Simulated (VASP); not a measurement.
Set up this calculation in VASP 6.6.1, as the native input.

* Task: relaxation of cell and atoms
* Functional: PBE
* Potentials or basis: VASP PAW PBE potentials, release 64 (Nb_sv, W_sv, C, N)
* Cutoff: 600 eV
* k mesh: 18 × 18 × 8
* Occupations: gaussian, width 0.1 eV
* Spin: no spin polarisation
* Dipole correction: no
* Further INCAR settings: ALGO = Normal; EDIFF = 1e-07; IBRION = 2; EDIFFG = -0.01; NSW = 100; ISIF = 3

The structure of NbWCN lies in POSCAR:

```
NbWCN
1.0
    2.9251934348      0.0000000000      0.0000000000
   -1.4625967174      2.5332918255      0.0000000000
    0.0000000000      0.0000000000      5.8375465918
Nb W C N
1 1 1 1
Direct
    0.6666666667      0.3333333333      0.6209364617
    0.6666666667      0.3333333333      0.1260445205
    0.3333333333      0.6666666667      0.3626478421
    0.0000000000      0.0000000000      0.8796732057
```

The cell was generated, and may not be a known phase.

The input as run:

INCAR

```
SYSTEM = NbWCN
ALGO = Normal
EDIFF = 1E-7
EDIFFG = -0.01
ENCUT = 600
GGA = PE
GGA_COMPAT = .False.
IBRION = 2
ISIF = 3
ISMEAR = 0
LASPH = .True.
LCHARG = .False.
LREAL = .False.
LWAVE = .False.
NELM = 120
NELMIN = 4
NSW = 100
PREC = Accurate
SIGMA = 0.1
```

KPOINTS

```
k-points
0
Gamma
  18 18 8
  0 0 0
```

Potentials or basis: VASP PAW PBE potentials, release 64 (Nb_sv, W_sv, C, N).

The run is started by

```bash
$ cat potpaw_PBE.64/Nb_sv/POTCAR potpaw_PBE.64/W_sv/POTCAR potpaw_PBE.64/C/POTCAR potpaw_PBE.64/N/POTCAR > POTCAR
$ mpirun -np 1 vasp_std > vasp.out
```

It gave:

* Relaxed volume: 10.82 Å³/atom
* Relaxed cell: a = 2.929 Å, b = 2.929 Å, c = 5.828 Å, α = 90.00°, β = 90.00°, γ = 120.00°
* Space group after relaxing (to 0.1 Å): P3m1 (No. 156)
* Energy gained by relaxing: 0.3 meV/atom
* Ionic steps: 7
* Pressure after relaxing: 0.0 GPa
* Largest force after relaxing: 0.007 eV/Å
* Band gap on the k mesh: zero (bands 18 and 19 overlap by 0.67 eV)

Caveat: spin-orbit coupling is left out, which moves the levels of the heavy elements.

Wall time 31 min on 1 thread of Oxide Virtual Turin-like Processor (shared host), peak memory 0.45 GiB.
